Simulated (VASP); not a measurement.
Wanted: the native input for a VASP 6.6.1 run.

* Task: single point
* Functional: PBE
* Potentials or basis: VASP PAW PBE potentials, release 64 (Al, H)
* Cutoff: 520 eV
* k mesh: 5 × 4 × 1
* Occupations: gaussian, width 0.1 eV
* Spin: no spin polarisation
* Dipole correction: yes
* Further INCAR settings: LREAL = Auto; ALGO = Normal; EDIFF = 1e-06; NBANDS = 40

The structure of Al8H lies in POSCAR:

```
Al8H
1.0
    5.7135165837      0.0000000000      0.0000000000
    0.0000000000      8.0801326415      0.0000000000
    0.0000000000      0.0000000000     22.2432786975
Al H
16 2
Direct
    0.2500000000      0.2500000000      0.1798296040
    0.2500000000      0.7500000000      0.1798296040
    0.7500000000      0.2500000000      0.1798296040
    0.7500000000      0.7500000000      0.1798296040
    0.0000000000      0.0000000000      0.2440458181
    0.0000000000      0.5000000000      0.2440458181
    0.5000000000      0.0000000000      0.2440458181
    0.5000000000      0.5000000000      0.2440458181
    0.2500000000      0.2500000000      0.3102598702
    0.2500000000      0.7500000000      0.3102598702
    0.7500000000      0.2500000000      0.3102598702
    0.7500000000      0.7500000000      0.3102598702
    0.0000000000      0.0000000000      0.3705963860
    0.0000000000      0.5000000000      0.3705963860
    0.5000000000      0.0000000000      0.3705963860
    0.5000000000      0.5000000000      0.3705963860
    0.2500000000      0.1574891424      0.4339863214
    0.2500000000      0.3425108576      0.4339863214
```

The input as run:

INCAR

```
SYSTEM = Al8H
ALGO = Normal ; DIPOL = 0.5 0.5 0.294
EDIFF = 1E-6 ; ENCUT = 520
GGA = PE ; IDIPOL = 3
ISIF = 2 ; ISMEAR = 0
LASPH = .TRUE. ; LCHARG = .FALSE.
LDIPOL = .TRUE. ; LREAL = Auto
LWAVE = .FALSE. ; NBANDS = 40
NELM = 100 ; PREC = Accurate
SIGMA = 0.1
```

KPOINTS

```
k-points
0
G
  5 4 1
  0 0 0
```

Potentials or basis: VASP PAW PBE potentials, release 64 (Al, H).

Launch:

```sh
$ cat potpaw_PBE.64/Al/POTCAR potpaw_PBE.64/H/POTCAR > POTCAR
$ mpirun -np 1 vasp_std > vasp.out
```

It gave:

```
Largest force          : 1.041 eV/Å
Band gap on the k mesh : zero (bands 25 and 26 overlap by 0.63 eV)
```

It took 18 min on 1 thread of Intel(R) Xeon(R) Platinum 8259CL CPU @ 2.50GHz (Skylake/Cascade Lake), on a shared host, peak memory 0.9 GiB.
